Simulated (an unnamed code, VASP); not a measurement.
# YbIn2Rh2 in VASP and in the unnamed code

```xyz
5
Lattice="0.0000 4.3151 0.0000 4.3151 0.0000 0.0000 2.1575 2.1575 -5.3460" Properties=species:S:1:pos:R:3 pbc="T T T"
In    2.1575    2.1575   -1.3365
In    4.3151    4.3151   -4.0095
Yb    0.0000    0.0000    0.0000
Rh    2.1575    4.3151   -2.6730
Rh    4.3151    2.1575   -2.6730
```

Alike in both runs: task single point; functional r2SCAN; k mesh 6 × 6 × 6; occupations gaussian, width 0.0187 eV; no spin polarisation.

|  | VASP | unnamed code |
| --- | --- | --- |
| version | VASP 6.6.1 | unnamed code |
| potentials or method | VASP PAW PBE potentials, release 64 (In_d, Yb, Rh_pv) | PAW plane waves |
| plane-wave cutoff (eV) | 800 | 500 |
| valence electrons in the cell | 80 | 84 |

|  | VASP | unnamed code | unnamed code less VASP |
| --- | --- | --- | --- |
| pressure (GPa) | 8.8 | 8.4 | -0.40 |
| traceless stress, the component that is largest in VASP (GPa) | -0.89 | -0.85 | +0.032 |
| rms of the force components (eV/Å) | 0.116 | 0.087 | -0.0291 |

VASP's potentials were made for PBE, not for r2SCAN. Atom by atom the forces differ by 0.029 eV/Å (rms over components). The functional is the same, so the differences come from potentials, cutoffs and numerics. VASP's potentials hold 80 valence electrons a cell and the unnamed code's 84, so a difference there can come from the potentials and not from the codes.

Spin-orbit coupling is off throughout.
